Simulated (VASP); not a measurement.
**CaO: single point with PBE**

The system is CaO.

```
CELL_PARAMETERS angstrom
2.93021 0.00000 0.00000
0.00000 2.90321 0.00000
0.00000 0.00000 2.90321
ATOMIC_POSITIONS crystal
Ca 0.00000 0.00000 0.00000
O 0.50000 0.50000 0.50000
```

This cell differs from its parent crystal: uniaxial x strain +0.9%.

```json
{
 "Program": "VASP 6.6.1",
 "Task": "single point",
 "Functional": "PBE",
 "Potentials or basis": "VASP PAW PBE potentials, release 64 (Ca_sv, O)",
 "Cutoff": "520 eV",
 "k mesh": "8 × 8 × 8",
 "Occupations": "fermi-dirac, width 0.02 eV",
 "Spin": "no spin polarisation"
}
```

```json
{"Pressure": "3.2 GPa", "Band gap on the k mesh": "2.73 eV (least direct gap 3.04 eV)"}
```

Stress tensor (GPa, compression positive):
```
0.78 0.00 0.00
0.00 4.37 0.00
0.00 0.00 4.37
```

Levels at points of the mesh, in eV from the valence-band top:
```
           k point  band 4  band 5  band 6  band 7  band 8  band 9  band 10  band 11  band 12  band 13
(0.00, 0.00, 0.00)  -19.79  -16.45   -0.39   -0.30   -0.30    2.73     2.74     5.10     8.34     8.34
(0.50, 0.00, 0.00)  -19.67  -15.28   -3.82   -0.79   -0.79    3.68     7.03     8.12     8.12     8.67
(0.00, 0.50, 0.00)  -19.67  -15.27   -3.80   -0.89   -0.77    3.74     7.14     8.04     8.04     8.64
(0.50, 0.50, 0.00)  -19.57  -15.77   -2.15   -2.13    0.00    3.82     4.73     6.52     6.60     9.73
(0.00, 0.50, 0.50)  -19.58  -15.75   -2.13   -2.13   -0.07    3.90     4.59     6.46     6.46     9.79
(0.50, 0.50, 0.50)  -20.48  -15.24   -3.43   -3.42   -3.42    7.81     7.89     7.89     9.85     9.91
```

Wall time 20 s on 1 thread of Intel(R) Xeon(R) Platinum 8259CL CPU @ 2.50GHz (Skylake/Cascade Lake), with other jobs on the host, peak memory 0.16 GiB.

Caveat: the cell differs from its parent crystal (uniaxial x strain +0.9%); the cell stands under pressure; the structure was generated, so it needn't be the stable form of CaO. A k mesh can miss the band edges.
